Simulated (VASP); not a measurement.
# Mn in VASP: notebook

Mn is run at these levels: LDA; tasks: single point.

Everything below comes from runs of VASP 6.6.1. Logs are shortened: lines on timing, memory, paths and dates and some standing lists are left out, and cuts for length are marked.

## 1. The cell of the first run

The typed cell holds 2 atoms: a = 2.433 Å, b = 2.433 Å, c = 3.922 Å, α = 90.00°, β = 90.00°, γ = 120.00°.

This isn't the form of Mn at room conditions, which is a 58-atom cubic cell.

## 2. Single point, LDA

INCAR reads:

```
PREC     = Accurate       # precision mode
ENCUT    = 520            # plane-wave cutoff, eV
EDIFF    = 1E-6           # SCF threshold, eV
ISMEAR   = -1             # smearing method
SIGMA    = 0.1            # smearing width, eV
LREAL    = F              # projectors in reciprocal space
LASPH    = T              # aspherical terms in the spheres
NELM     = 60             # most SCF steps
ALGO     = Normal         # electronic algorithm
ISIF     = 2              # what is computed and relaxed
LWAVE    = F              # write WAVECAR
LCHARG   = F              # write CHGCAR
GGA      = CA             # functional
ISYM     = 0            
NBANDS   = 20             # bands
```

KPOINTS reads:

```
regular mesh
0
Gamma
  14 14 10
```

POSCAR reads:

```
Mn
1.0
   -1.3439567319      1.6354144334      1.1987176510
    1.6354144334     -1.3439567319      1.1987176510
    2.7330970638      2.7330970638     -0.6649123368
Mn
2
Direct
    0.0416635149      0.9583364851      0.0000000000
    0.7083364851      0.2916635149      0.5000000000
```

Potentials or basis: VASP PAW LDA potentials, release 64 (Mn_pv).

Run with:

```
$ cat potpaw_LDA.64/Mn_pv/POTCAR > POTCAR
$ mpirun -np 1 vasp_std > vasp.out
```

OUTCAR:

```text
PREC = Accurate
   ENCUT = 520
   EDIFF = 1E-6
   ISMEAR = -1
   LREAL = F
   LASPH = T
   NELM = 60
   ISIF = 2
   GGA = CA
   ISYM = 0

 ion  position               nearest neighbor table
   1  0.042  0.958  0.000-   2 2.41   2 2.41   2 2.41   2 2.41   2 2.41   2 2.41
   2  0.708  0.292  0.500-   1 2.41   1 2.41   1 2.41   1 2.41   1 2.41   1 2.41

IMPORTANT INFORMATION: All symmetrisations will be switched off!
NOSYMM: (Re-)initialisation of all symmetry stuff for point group C_1.

----------------------------------------------------------------------------------------

                                     Primitive cell

  volume of cell :      20.0995

  direct lattice vectors                    reciprocal lattice vectors
    -1.343956732  1.635414433  1.198717651    -0.118540265  0.217101031  0.405130309
     1.635414433 -1.343956732  1.198717651     0.217101031 -0.118540265  0.405130309
     2.733097064  2.733097064 -0.664912337     0.177687379  0.177687379 -0.043203130

  length of vectors
     2.432637267  2.432637267  3.921957105     0.474673804  0.474673804  0.254974743

  position of ions in fractional coordinates (direct lattice)
     0.041663515  0.958336485  0.000000000
     0.708336485  0.291663515  0.500000000

  ion indices of the primitive-cell ions
   primitive index   ion index
                 1           1
                 2           2

----------------------------------------------------------------------------------------

 KPOINTS: regular mesh

Automatic generation of k-mesh.
 Grid dimensions read from file:
 generate k-points for:   14   14   10

 Generating k-lattice:

  Cartesian coordinates                     Fractional coordinates (reciprocal lattice)
    -0.008467162  0.015507217  0.028937879     0.071428571  0.000000000  0.000000000
     0.015507217 -0.008467162  0.028937879     0.000000000  0.071428571  0.000000000
     0.017768738  0.017768738 -0.004320313     0.000000000  0.000000000  0.100000000

  Length of vectors
     0.033905272  0.033905272  0.025497474

  Shift w.r.t. Gamma in fractional coordinates (k-lattice)
     0.000000000  0.000000000  0.000000000

 Subroutine IBZKPT returns following result:
 ===========================================

 Found    984 irreducible k-points:

 Following reciprocal coordinates:
            Coordinates               Weight
  0.000000  0.000000  0.000000      1.000000
  0.071429 -0.000000 -0.000000      2.000000
  0.000000 -0.071429  0.000000      2.000000
  0.142857 -0.000000  0.000000      2.000000
  0.000000 -0.142857 -0.000000      2.000000
  0.214286 -0.000000 -0.000000      2.000000
[... 16 lines left out ...]
  0.357143  0.071429 -0.000000      2.000000
 -0.071429 -0.357143  0.000000      2.000000
 [... further k-points ...]
   k-points           NKPTS =    984   k-points in BZ     NKDIM =    984   number of bands    NBANDS=     20
   number of dos      NEDOS =    301   number of ions     NIONS =      2
   total plane-waves  NPLWV =   9720
   dimension x,y,z NGX =    18 NGY =   18 NGZ =   30
   dimension x,y,z NGXF=    36 NGYF=   36 NGZF=   60
   ions per type =               2
   NGX,Y,Z   is equivalent  to a cutoff of  12.30, 12.30, 12.72 a.u.
   NGXF,Y,Z  is equivalent  to a cutoff of  24.60, 24.60, 25.43 a.u.
 SYSTEM =  unknown system
   PREC   = accura    normal or accurate (medium, high low for compatibility)
   ISTART =      0    job   : 0-new  1-cont  2-samecut
   ICHARG =      2    charge: 1-file 2-atom 10-const
   ISPIN  =      1    spin polarized calculation?
   LNONCOLLINEAR =      F non collinear calculations
   LSORBIT =      F    spin-orbit coupling
   LASPH  =      T    aspherical Exc in radial PAW
   ENCUT  =  520.0 eV  38.22 Ry    6.18 a.u.   4.52  4.52  7.29*2*pi/ulx,y,z
   NELM   =     60;   NELMIN=  2; NELMDL= -5     # of ELM steps
   EDIFF  = 0.1E-05   stopping-criterion for ELM
   LREAL  =      F    real-space projection
   EDIFFG = 0.1E-04   stopping-criterion for IOM
   NSW    =      0    number of steps for IOM
   IBRION =     -1    ionic relax: 0-MD 1-quasi-New 2-CG
   NFREE  =      0    steps in history (QN), initial steepest desc. (CG)
   ISIF   =      2    stress and relaxation
   ISYM   =      0    0-nonsym 1-usesym 2-fastsym
   POTIM  = 0.5000    time-step for ionic-motion
   TEBEG  =    0.0;   TEEND  =   0.0 temperature during run
   PSTRESS=    0.0 pullay stress
   NELECT =      26.0000    total number of electrons
   NUPDOWN=      -1.0000    fix difference up-down
   EMIN   =  10.00;   EMAX   =-10.00  energy-range for DOS
   EFERMI =   0.00;   METHOD = LEGACY
   ISMEAR =    -1;   SIGMA  =   0.10  broadening in eV -4-tet -1-fermi 0-gaus
   EFERMI_NEDOS =   21; number of points for ismear=-14 and -15
   IALGO  =     38    algorithm
   IMIX   =      4    mixing-type and parameters
     AMIX     =   0.40;   BMIX     =  1.00
     AMIX_MAG =   1.60;   BMIX_MAG =  1.00
  volume/ion in A,a.u.               =      10.05        67.82
  Fermi-wavevector in a.u.,A,eV,Ry     =   1.783765  3.370827 43.291256  3.181818
  Thomas-Fermi vector in A             =   2.847887
   LORBIT       =      0    0 simple, 1 ext, 2 COOP (PROOUT), +10 PAW based schemes
   GGA     = CA    functional components
   LHFCALC =     F    Hartree Fock is set to
   AEXX    =    0.0000 exact exchange contribution
   IVDW    =     0    specifies the selected vdW correction
   LEPSILON=     F    determine dielectric tensor
   LRPA    =     F    only Hartree local field effects (RPA)
 non-spin polarized calculation
  energy-cutoff  :      520.00
  volume of cell :       20.10
 maximum number of plane-waves:       558
   NGX =  9   NGY =  9   NGZ = 15

 number of electron      25.9999979 magnetization

 Free energy of the ion-electron system (eV)
  ---------------------------------------------------
  ext. energy  EPLUGINS =         0.00000000
  ---------------------------------------------------
  free energy    TOTEN  =       -20.34549346 eV

  energy without entropy =      -20.26079634  energy(sigma->0) =      -20.30314490

 E-fermi :  11.1512     XC(G=0): -14.7828

 val. band max:       11.1466395046   @ k =   0.2857   0.2857   0.5000
 cond. band min:      11.1570497809   @ k =   0.1429   0.1429   0.1000
 fundamental gap:      0.0104102763
 Fermi energy:        11.1512046454

 k-point     1 :       0.0000    0.0000    0.0000
  band No.  band energies     occupation
      1     -36.8364      2.00000
      2     -35.9936      2.00000
      3     -35.9936      2.00000
      4     -35.8594      2.00000
      5     -35.8593      2.00000
      6     -35.8358      2.00000
[... 12 lines left out ...]
     19      21.3098      0.00000
     20      32.4095      0.00000

 k-point     2 :       0.0714   -0.0000   -0.0000
  band No.  band energies     occupation
      1     -36.8200      2.00000
      2     -36.0292      2.00000
      3     -36.0051      2.00000
      4     -35.8963      2.00000
      5     -35.8644      2.00000
      6     -35.8421      2.00000
[... 12 lines left out ...]
     19      21.3051      0.00000
     20      32.1479      0.00000

 k-point     3 :       0.0000   -0.0714    0.0000
  band No.  band energies     occupation
      1     -36.8200      2.00000
      2     -36.0292      2.00000
      3     -36.0051      2.00000
      4     -35.8963      2.00000
      5     -35.8644      2.00000
      6     -35.8421      2.00000
[... 12 lines left out ...]
     19      21.3051      0.00000
     20      32.1479      0.00000

 k-point     4 :       0.1429   -0.0000    0.0000
  band No.  band energies     occupation
      1     -36.7727      2.00000
      2     -36.1291      2.00000
      3     -36.0365      2.00000
      4     -35.9983      2.00000
      5     -35.8791      2.00000
      6     -35.8609      2.00000
[... 12 lines left out ...]
     19      21.2997      0.00000
     20      30.6177      0.00000

 k-point     5 :       0.0000   -0.1429   -0.0000
  band No.  band energies     occupation
      1     -36.7727      2.00000
      2     -36.1291      2.00000
      3     -36.0365      2.00000
      4     -35.9983      2.00000
      5     -35.8791      2.00000
      6     -35.8609      2.00000
[... 12 lines left out ...]
     19      21.2997      0.00000
     20      30.6177      0.00000

 k-point     6 :       0.2143   -0.0000   -0.0000
  band No.  band energies     occupation
      1     -36.6995      2.00000
      2     -36.2746      2.00000
      3     -36.1416      2.00000
      4     -36.0803      2.00000
      5     -35.9017      2.00000
      6     -35.8927      2.00000
[... 12 lines left out ...]
     19      21.3079      0.00000
     20      27.9653      0.00000

 k-point     7 :       0.0000   -0.2143    0.0000
  band No.  band energies     occupation
      1     -36.6995      2.00000
      2     -36.2746      2.00000
      3     -36.1416      2.00000
      4     -36.0803      2.00000
      5     -35.9017      2.00000
      6     -35.8927      2.00000
[... 12 lines left out ...]
     19      21.3079      0.00000
     20      27.9653      0.00000
[... 277 lines left out ...]
 k-point    20 :      -0.0714   -0.2143   -0.0000
  band No.  band energies     occupation
      1     -36.6457      2.00000
      2     -36.3562      2.00000
      3     -36.2499      2.00000
      4     -36.0993      2.00000
      5     -35.9324      2.00000
      6     -35.9185      2.00000
[... 12 lines left out ...]
     19      21.3480      0.00000
     20      26.6248      0.00000

 k-point    21 :       0.2857    0.0714   -0.0000
  band No.  band energies     occupation
      1     -36.5514      2.00000
      2     -36.5101      2.00000
      3     -36.3778      2.00000
      4     -36.1573      2.00000
      5     -35.9689      2.00000
      6     -35.9614      2.00000
[... 12 lines left out ...]
     19      21.1710      0.00000
     20      24.2924      0.00000

 k-point    22 :      -0.0714   -0.2857    0.0000
  band No.  band energies     occupation
      1     -36.5514      2.00000
      2     -36.5101      2.00000
      3     -36.3778      2.00000
      4     -36.1573      2.00000
      5     -35.9689      2.00000
      6     -35.9614      2.00000
[... 12 lines left out ...]
     19      21.1710      0.00000
     20      24.2924      0.00000

 k-point    23 :       0.3571    0.0714   -0.0000
  band No.  band energies     occupation
      1     -36.6338      2.00000
      2     -36.4801      2.00000
      3     -36.4592      2.00000
      4     -36.2007      2.00000
      5     -36.0259      2.00000
      6     -35.9849      2.00000
[... 12 lines left out ...]
     19      21.8668      0.00000
     20      23.6439      0.00000

 k-point    24 :      -0.0714   -0.3571    0.0000
  band No.  band energies     occupation
      1     -36.6338      2.00000
      2     -36.4801      2.00000
      3     -36.4592      2.00000
      4     -36.2007      2.00000
      5     -36.0259      2.00000
      6     -35.9849      2.00000
[... 12 lines left out ...]
     19      21.8668      0.00000
     20      23.6439      0.00000

 [... further k-points ...]

------------------------ aborting loop because EDIFF is reached ----------------------------------------

  FORCE on cell =-STRESS in cart. coord.  units (eV):
  Direction    XX          YY          ZZ          XY          YZ          ZX
  --------------------------------------------------------------------------------------
  -------------------------------------------------------------------------------------
  Total        0.0552692      0.0552685      0.0619694     -0.0077029      0.0029470      0.0029470
  in kB        4.4056353      4.4055801      4.9397261     -0.6140147      0.2349150      0.2349141
  external PRESSURE =       4.5836472 kB  Pullay stress =       0.0000000 kB

 VOLUME and BASIS-vectors are now :
 -----------------------------------------------------------------------------
  energy-cutoff  :      520.00
  volume of cell :       20.10
      direct lattice vectors                 reciprocal lattice vectors
    -1.343956732  1.635414433  1.198717651    -0.118540265  0.217101031  0.405130309
     1.635414433 -1.343956732  1.198717651     0.217101031 -0.118540265  0.405130309
     2.733097064  2.733097064 -0.664912337     0.177687379  0.177687379 -0.043203130

 POSITION                                       TOTAL-FORCE (eV/Angst)
 -----------------------------------------------------------------------------------
      1.51128     -1.21983      1.19872        -0.000002      0.000003      0.000000
      0.89157      2.13299      0.86626         0.000002     -0.000003     -0.000000
 -----------------------------------------------------------------------------------
    total drift:                                0.000002     -0.000006      0.000001

  FREE ENERGIE OF THE ION-ELECTRON SYSTEM (eV)
  ---------------------------------------------------
  free  energy   TOTEN  =       -20.3454934595 eV

  energy  without entropy=      -20.2607963383  energy(sigma->0) =      -20.30314490
```

It took 4.3 min on 1 thread of Intel Xeon Platinum 8375C at 2.90GHz (Ice Lake), shared host; peak memory 0.38 GiB.

What came out:

- Free energy: -20.3455 eV
- Pressure: 0.5 GPa
- Band gap on the k mesh: zero (bands 13 and 14 overlap by 2.41 eV)

Caveat: the run has no spin polarisation. Spin polarisation is off, so any magnetic state and its effect on volume and gap are missing.

## 3. Single point, LDA, collinear spin, antiferromagnetic start (11.24 Å³/atom)

This run uses another cell than the first one, of 11.24 Å³/atom.

INCAR reads:

```
PREC     = Accurate       # precision mode
ENCUT    = 520            # plane-wave cutoff, eV
EDIFF    = 1E-6           # SCF threshold, eV
ISMEAR   = -1             # smearing method
SIGMA    = 0.05           # smearing width, eV
LREAL    = False          # projectors in reciprocal space
LASPH    = True           # aspherical terms in the spheres
NELM     = 150            # most SCF steps
ALGO     = Normal         # electronic algorithm
ISIF     = 2              # what is computed and relaxed
LWAVE    = False          # write WAVECAR
LCHARG   = False          # write CHGCAR
ISPIN    = 2              # spin polarisation
MAGMOM   = 3 -3           # initial moments
LORBIT   = 11             # projections on sites
LMAXMIX  = 4              # l up to which the mixer works
NBANDS   = 24             # bands
```

KPOINTS reads:

```
Automatic mesh
0
Gamma
  17 17 9
```

POSCAR reads:

```
Mn
1.0
   -1.3946068303      1.6967599750      1.2438204471
    1.6967599750     -1.3946068303      1.2438204471
    2.8403281818      2.8403281818     -0.6904264091
Mn
2
Direct
    0.0416646786      0.9583353214      0.0000000000
    0.7083353214      0.2916646786      0.5000000000
```

Potentials or basis: VASP PAW LDA potentials, release 64 (Mn_pv).

Run with:

```
$ cat potpaw_LDA.64/Mn_pv/POTCAR > POTCAR
$ mpirun -np 1 vasp_std > vasp.out
```

Run time: 19 min. Hardware: 1 thread of Oxide Virtual Turin-like, shared host; peak memory 0.5 GiB.

It converged, with:

```
Free energy                                           : -20.0760 eV
Pressure                                              : -29.1 GPa
Band gap on the k mesh                                : zero (filled and empty bands overlap)
Net moment                                            : 0.00 μB per cell
Valence electrons inside the program's atomic spheres : Mn 11.91
```

Stress tensor (GPa, compression positive):
```
-29.14  -0.22   0.06
 -0.22 -29.14   0.06
  0.06   0.06 -28.93
```

Levels at points of the mesh, in eV from the Fermi level:
Spin up:
```tsv
k point	band 9	band 10	band 11	band 12	band 13	band 14	band 15	band 16	band 17	band 18
(0.00, 0.00, 0.00)	-0.89	-0.89	-0.89	-0.45	-0.45	0.03	0.03	0.80	1.52	1.52
```
Spin down:
| k point | band 11 | band 12 | band 13 | band 14 | band 15 | band 16 |
| --- | --- | --- | --- | --- | --- | --- |
| (0.00, 0.00, 0.00) | -0.89 | -0.45 | -0.45 | 0.03 | 0.03 | 0.80 |

Caveat: the cell stands under tension; the moments typed at the start vanished in this run.
